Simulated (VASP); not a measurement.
Here is a VASP 6.6.1 calculation.

Contents of INCAR:

```
SYSTEM = Ti
PREC = Accurate
ENCUT = 520
EDIFF = 1E-6
ISMEAR = 0
SIGMA = 0.1
LREAL = .False.
LASPH = .True.
NELM = 100
ALGO = Normal
ISIF = 2
LWAVE = .False.
LCHARG = .True.
LDIPOL = .True.
IDIPOL = 3
DIPOL = 0.5 0.5 0.500
GGA = PE
LELF = .True.
LVHAR = .True.
LVACPOTAV = .True.
NBANDS = 51
```

The input KPOINTS:

```
regular mesh
0
Gamma
  5 5 1
  0 0 0
```

The input POSCAR:

```
Ti
1.0
    3.2555055271      0.0000000000      0.0000000000
    0.0000000000      3.2555055271      0.0000000000
    0.0000000000      0.0000000000     24.7665165814
Ti
7
Direct
    0.5000000000      0.5000000000      0.3028282147
    0.0000000000      0.0000000000      0.3685521431
    0.5000000000      0.5000000000      0.4342760716
    0.0000000000      0.0000000000      0.5000000000
    0.5000000000      0.5000000000      0.5657239284
    0.0000000000      0.0000000000      0.6314478569
    0.5000000000      0.5000000000      0.6971717853
```

Potentials or basis: VASP PAW PBE potentials, release 64 (Ti_sv).

The run is started by

```bash
$ cat potpaw_PBE.64/Ti_sv/POTCAR > POTCAR
$ mpirun -np 1 vasp_std > vasp.out
```

(1) Estimate the largest force.

(2) Predict the band gap on the k mesh.

Answers

(1) 0.527 eV/Å.

(2) zero (bands 42 and 43 overlap by 1.26 eV).

Caveat: the k points lie up to 0.39 Å⁻¹ apart, too coarse for converged energies and pressures of a metal.

The PBE single point behind this (7 atoms in its input) took 95 s on one MPI rank of Intel Xeon 6975P-C (Granite Rapids). The host was shared, so the time is rough.
